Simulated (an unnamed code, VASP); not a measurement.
## Pd in VASP and in the unnamed code

```xyz
3
Lattice="4.4535 0.0000 0.0000 -2.2267 3.8568 0.0000 0.0000 0.0000 2.6675" Properties=species:S:1:pos:R:3 pbc="T T T"
Pd    0.0000    0.0000    0.0000
Pd    0.0000    2.5712    1.3337
Pd    2.2267    1.2856    1.3337
```

Alike in both runs: task relaxation of cell and atoms; functional r2SCAN; k mesh 12 × 12 × 18; occupations gaussian, width 0.1 eV; no spin polarisation.

|  | VASP | unnamed code |
| --- | --- | --- |
| version | VASP 6.6.1 | unnamed code |
| potentials or method | VASP PAW PBE potentials, release 64 (Pd) | scalar-relativistic, plane waves, PAW |
| plane-wave cutoff (eV) | 550 | 500 |
| valence electrons in the cell | 30 | 54 |

The unnamed code gave:

```
gap on the k mesh at the Fermi level, each at its own relaxed structure (eV)  : none
relaxed volume (Å³/atom)                                                      : 15.26
relaxed length of the cell vector where the two differ most in proportion (Å) : 2.645
```

Question: Which values does VASP return?

Answer: gap on the k mesh at the Fermi level, each at its own relaxed structure (eV): none; relaxed volume (Å³/atom): 15.31; relaxed length of the cell vector where the two differ most in proportion (Å): 2.649.

VASP's potentials were made for PBE, not for r2SCAN. A gap of «none» marks a metal or a gap that the smearing closes. VASP's potentials hold 30 valence electrons a cell and the unnamed code's 54, so a difference there can come from the potentials and not from the codes.
